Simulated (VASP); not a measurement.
# MgO (Fm-3m) in VASP: relaxation of cell and atoms with PBEsol

Aim: the relaxation of cell and atoms of MgO with PBEsol.

Everything below comes from runs of VASP 6.6.1. Logs are shortened: lines on timing, memory, paths and dates and some standing lists are left out, and cuts for length are marked.

### Step 1. The cell of the first run

Symmetry: Fm-3m, No. 225, cubic system. Conventional cell: a = 4.210 Å, b = 4.210 Å, c = 4.210 Å, α = 90.00°, β = 90.00°, γ = 90.00°. Within 2.8 Å of Mg (site symmetry m-3m) lie 6 O at 2.10 Å. O (site symmetry m-3m) has 6 Mg at 2.10 Å within 2.8 Å.

### Step 2. Relaxation of cell and atoms, PBEsol

File INCAR:

```
SYSTEM = MgO
PREC = Accurate
ENCUT = 600
EDIFF = 1E-7
ISMEAR = 0
SIGMA = 0.02
LREAL = .FALSE.
LASPH = .TRUE.
NELM = 120
ALGO = Normal
ISIF = 3
LWAVE = .FALSE.
LCHARG = .FALSE.
GGA = PS
IBRION = 2
NSW = 100
EDIFFG = -0.002
GGA_COMPAT = .FALSE.
NELMIN = 4
```

File KPOINTS:

```
regular mesh
0
G
  10 10 10
  0 0 0
```

File POSCAR:

```
MgO
1.0
    0.0000000000      2.1050000000      2.1050000000
    2.1050000000      0.0000000000      2.1050000000
    2.1050000000      2.1050000000      0.0000000000
Mg O
1 1
Direct
    0.0000000000      0.0000000000      0.0000000000
    0.5000000000      0.5000000000      0.5000000000
```

Potentials or basis: VASP PAW PBE potentials, release 64 (Mg, O).

Launch:

```sh
$ cat potpaw_PBE.64/Mg/POTCAR potpaw_PBE.64/O/POTCAR > POTCAR
$ mpirun -np 1 vasp_std > vasp.out
```

OUTCAR:

```text
SYSTEM = MgO
   PREC = Accurate
   ENCUT = 600
   EDIFF = 1E-7
   ISMEAR = 0
   LREAL = .FALSE.
   LASPH = .TRUE.
   NELM = 120
   ISIF = 3
   GGA = PS
   IBRION = 2
   NSW = 100
   EDIFFG = -0.002
   NELMIN = 4

 ion  position               nearest neighbor table
   1  0.000  0.000  0.000-   2 2.10   2 2.10   2 2.10   2 2.10   2 2.10   2 2.10
   2  0.500  0.500  0.500-   1 2.10   1 2.10   1 2.10   1 2.10   1 2.10   1 2.10

  LATTYP: Found a face centered cubic cell.
 ALAT       =     4.2100000000

  Lattice vectors:

 A1 = (   0.0000000000,   2.1050000000,   2.1050000000)
 A2 = (   2.1050000000,   0.0000000000,   2.1050000000)
 A3 = (   2.1050000000,   2.1050000000,   0.0000000000)

Analysis of symmetry for initial positions (statically):
=====================================================================
 Subroutine PRICEL returns:
 Original cell was already a primitive cell.

 Routine SETGRP: Setting up the symmetry group for a
 face centered cubic supercell.

 Subroutine GETGRP returns: Found 48 space group operations
 (whereof 48 operations were pure point group operations)
 out of a pool of 48 trial point group operations.

The static configuration has the point symmetry O_h .

Analysis of symmetry for dynamics (positions and initial velocities):
=====================================================================
 Subroutine PRICEL returns:
 Original cell was already a primitive cell.

 Routine SETGRP: Setting up the symmetry group for a
 face centered cubic supercell.

 Subroutine GETGRP returns: Found 48 space group operations
 (whereof 48 operations were pure point group operations)
 out of a pool of 48 trial point group operations.

The dynamic configuration has the point symmetry O_h .

 Subroutine INISYM returns: Found 48 space group operations
 (whereof 48 operations are pure point group operations),
 and found     1 'primitive' translations

----------------------------------------------------------------------------------------

                                     Primitive cell

  volume of cell :      18.6546

  direct lattice vectors                    reciprocal lattice vectors
     0.000000000  2.105000000  2.105000000    -0.237529691  0.237529691  0.237529691
     2.105000000  0.000000000  2.105000000     0.237529691 -0.237529691  0.237529691
     2.105000000  2.105000000  0.000000000     0.237529691  0.237529691 -0.237529691

  length of vectors
     2.976919549  2.976919549  2.976919549     0.411413493  0.411413493  0.411413493

  position of ions in fractional coordinates (direct lattice)
     0.000000000  0.000000000  0.000000000
     0.500000000  0.500000000  0.500000000

  ion indices of the primitive-cell ions
   primitive index   ion index
                 1           1
                 2           2

----------------------------------------------------------------------------------------

 KPOINTS: regular mesh

Automatic generation of k-mesh.
 Grid dimensions read from file:
 generate k-points for:   10   10   10

 Generating k-lattice:

  Cartesian coordinates                     Fractional coordinates (reciprocal lattice)
    -0.023752969  0.023752969  0.023752969     0.100000000  0.000000000  0.000000000
     0.023752969 -0.023752969  0.023752969     0.000000000  0.100000000  0.000000000
     0.023752969  0.023752969 -0.023752969     0.000000000  0.000000000  0.100000000

  Length of vectors
     0.041141349  0.041141349  0.041141349

  Shift w.r.t. Gamma in fractional coordinates (k-lattice)
     0.000000000  0.000000000  0.000000000

 Subroutine IBZKPT returns following result:
 ===========================================

 Found     47 irreducible k-points:

 Following reciprocal coordinates:
            Coordinates               Weight
  0.000000  0.000000  0.000000      1.000000
  0.100000  0.000000  0.000000      8.000000
  0.200000  0.000000  0.000000      8.000000
  0.300000  0.000000  0.000000      8.000000
  0.400000  0.000000  0.000000      8.000000
  0.500000  0.000000  0.000000      4.000000
[... 16 lines left out ...]
  0.300000  0.300000  0.000000      6.000000
  0.400000  0.300000  0.000000     24.000000
 [... further k-points ...]
   k-points           NKPTS =     47   k-points in BZ     NKDIM =     47   number of bands    NBANDS=      8
   number of dos      NEDOS =    301   number of ions     NIONS =      2
   total plane-waves  NPLWV =  13824
   dimension x,y,z NGX =    24 NGY =   24 NGZ =   24
   dimension x,y,z NGXF=    48 NGYF=   48 NGZF=   48
   ions per type =               1   1
   NGX,Y,Z   is equivalent  to a cutoff of  13.40, 13.40, 13.40 a.u.
   NGXF,Y,Z  is equivalent  to a cutoff of  26.81, 26.81, 26.81 a.u.
 SYSTEM =  MgO
   PREC   = accura    normal or accurate (medium, high low for compatibility)
   ISTART =      0    job   : 0-new  1-cont  2-samecut
   ICHARG =      2    charge: 1-file 2-atom 10-const
   ISPIN  =      1    spin polarized calculation?
   LNONCOLLINEAR =      F non collinear calculations
   LSORBIT =      F    spin-orbit coupling
   LASPH  =      T    aspherical Exc in radial PAW
   ENCUT  =  600.0 eV  44.10 Ry    6.64 a.u.   5.95  5.95  5.95*2*pi/ulx,y,z
   NELM   =    120;   NELMIN=  4; NELMDL= -5     # of ELM steps
   EDIFF  = 0.1E-06   stopping-criterion for ELM
   LREAL  =      F    real-space projection
   EDIFFG = -.2E-02   stopping-criterion for IOM
   NSW    =    100    number of steps for IOM
   IBRION =      2    ionic relax: 0-MD 1-quasi-New 2-CG
   NFREE  =      1    steps in history (QN), initial steepest desc. (CG)
   ISIF   =      3    stress and relaxation
   ISYM   =      2    0-nonsym 1-usesym 2-fastsym
   POTIM  = 0.5000    time-step for ionic-motion
   TEBEG  =    0.0;   TEEND  =   0.0 temperature during run
   PSTRESS=    0.0 pullay stress
   NELECT =       8.0000    total number of electrons
   NUPDOWN=      -1.0000    fix difference up-down
   EMIN   =  10.00;   EMAX   =-10.00  energy-range for DOS
   EFERMI =   0.00;   METHOD = LEGACY
   ISMEAR =     0;   SIGMA  =   0.02  broadening in eV -4-tet -1-fermi 0-gaus
   EFERMI_NEDOS =   21; number of points for ismear=-14 and -15
   IALGO  =     38    algorithm
   IMIX   =      4    mixing-type and parameters
     AMIX     =   0.40;   BMIX     =  1.00
     AMIX_MAG =   1.60;   BMIX_MAG =  1.00
  volume/ion in A,a.u.               =       9.33        62.94
  Fermi-wavevector in a.u.,A,eV,Ry     =   1.234552  2.332965 20.736894  1.524119
  Thomas-Fermi vector in A             =   2.369237
   LORBIT       =      0    0 simple, 1 ext, 2 COOP (PROOUT), +10 PAW based schemes
   GGA     = PS    functional components
   LHFCALC =     F    Hartree Fock is set to
   AEXX    =    0.0000 exact exchange contribution
   IVDW    =     0    specifies the selected vdW correction
   LEPSILON=     F    determine dielectric tensor
   LRPA    =     F    only Hartree local field effects (RPA)
 conjugate gradient relaxation of ions
 non-spin polarized calculation
 Gauss-broadening in eV      SIGMA  =   0.02
  energy-cutoff  :      600.00
  volume of cell :       18.65
 maximum number of plane-waves:       636
   NGX = 11   NGY = 11   NGZ = 11

--------------------------------------- Ionic step        1  -------------------------------------------

 number of electron       8.0000005 magnetization

 Free energy of the ion-electron system (eV)
  ---------------------------------------------------
  ext. energy  EPLUGINS =         0.00000000
  ---------------------------------------------------
  free energy    TOTEN  =       -12.51542964 eV

  energy without entropy =      -12.51542964  energy(sigma->0) =      -12.51542964

------------------------ aborting loop because EDIFF is reached ----------------------------------------

  FORCE on cell =-STRESS in cart. coord.  units (eV):
  Direction    XX          YY          ZZ          XY          YZ          ZX
  --------------------------------------------------------------------------------------
  -------------------------------------------------------------------------------------
  Total       -0.0282343     -0.0282343     -0.0282343      0.0000000     -0.0000000      0.0000000
  in kB       -2.4249437     -2.4249437     -2.4249437      0.0000000     -0.0000000      0.0000000
  external PRESSURE =      -2.4249437 kB  Pullay stress =       0.0000000 kB
[... 57 lines left out ...]
  energy  without entropy=      -12.5154487323  energy(sigma->0) =      -12.51544873

--------------------------------------- Ionic step        3  -------------------------------------------

 number of electron       8.0000005 magnetization

 Free energy of the ion-electron system (eV)
  ---------------------------------------------------
  ext. energy  EPLUGINS =         0.00000000
  ---------------------------------------------------
  free energy    TOTEN  =       -12.51545126 eV

  energy without entropy =      -12.51545126  energy(sigma->0) =      -12.51545126

 E-fermi :   3.2759     XC(G=0): -11.3244

 val. band max:        3.0878571407   @ k =   0.0000   0.0000   0.0000
 cond. band min:       7.7525126541   @ k =   0.0000   0.0000   0.0000
 fundamental gap:      4.6646555134
 Fermi energy:         3.2758636489

 k-point     1 :       0.0000    0.0000    0.0000
  band No.  band energies     occupation
      1     -14.1327      2.00000
      2       3.0879      2.00000
      3       3.0879      2.00000
      4       3.0879      2.00000
      5       7.7525      0.00000
      6      18.7388      0.00000
      7      18.7388      0.00000
      8      18.7388      0.00000
[... 243 lines left out ...]
 k-point    24 :       0.4000    0.3000    0.0000
  band No.  band energies     occupation
      1     -12.8602      2.00000
      2      -0.5490      2.00000
      3       1.7604      2.00000
      4       1.9848      2.00000
      5      12.5817      0.00000
      6      13.1073      0.00000
      7      16.6001      0.00000
      8      21.1721      0.00000

 [... further k-points ...]

------------------------ aborting loop because EDIFF is reached ----------------------------------------

  FORCE on cell =-STRESS in cart. coord.  units (eV):
  Direction    XX          YY          ZZ          XY          YZ          ZX
  --------------------------------------------------------------------------------------
  -------------------------------------------------------------------------------------
  Total        0.0003479      0.0003479      0.0003479     -0.0000000      0.0000000      0.0000000
  in kB        0.0299229      0.0299229      0.0299229     -0.0000000      0.0000000      0.0000000
  external PRESSURE =       0.0299229 kB  Pullay stress =       0.0000000 kB
[... 17 lines left out ...]
  FREE ENERGIE OF THE ION-ELECTRON SYSTEM (eV)
  ---------------------------------------------------
  free  energy   TOTEN  =       -12.5154512621 eV

  energy  without entropy=      -12.5154512621  energy(sigma->0) =      -12.51545126

 reached required accuracy - stopping structural energy minimisation
```

Run time: 14 s. Hardware: 1 thread of Intel Xeon 8481C, shared host; peak memory 0.15 GiB.

Results:

- Free energy: -12.5155 eV
- Relaxed volume: 9.31 Å³/atom
- Relaxed cell: a = 2.975 Å, b = 2.975 Å, c = 2.975 Å, α = 60.00°, β = 60.00°, γ = 60.00°
- Space group after relaxing (to 0.1 Å): Fm-3m (No. 225)
- Energy gained by relaxing: 0.0 meV/atom
- Ionic steps: 3
- Pressure after relaxing: 0.0 GPa
- Band gap on the k mesh: 4.66 eV

Final structure:
```
Mg O
1.0
     0.00000    2.10393    2.10393
     2.10393    0.00000    2.10393
     2.10393    2.10393    0.00000
Mg O
1 1
Direct
  0.00000 0.00000 0.00000
  0.50000 0.50000 0.50000
```

Levels at points of the mesh, in eV from the valence-band top:
```tsv
k point	band 2	band 3	band 4	band 5	band 6	band 7
(0.00, 0.00, 0.00)	0.00	0.00	0.00	4.66	15.65	15.65
(0.50, 0.00, 0.00)	-4.69	-0.67	-0.67	7.77	12.54	16.21
(0.50, 0.50, 0.00)	-4.16	-1.37	-1.37	8.93	9.91	13.00
```

Caveat: the PAW data sets were made with another functional, which shifts forces and pressure a little. PBEsol gaps usually lie below the measured ones, often by a third to a half.
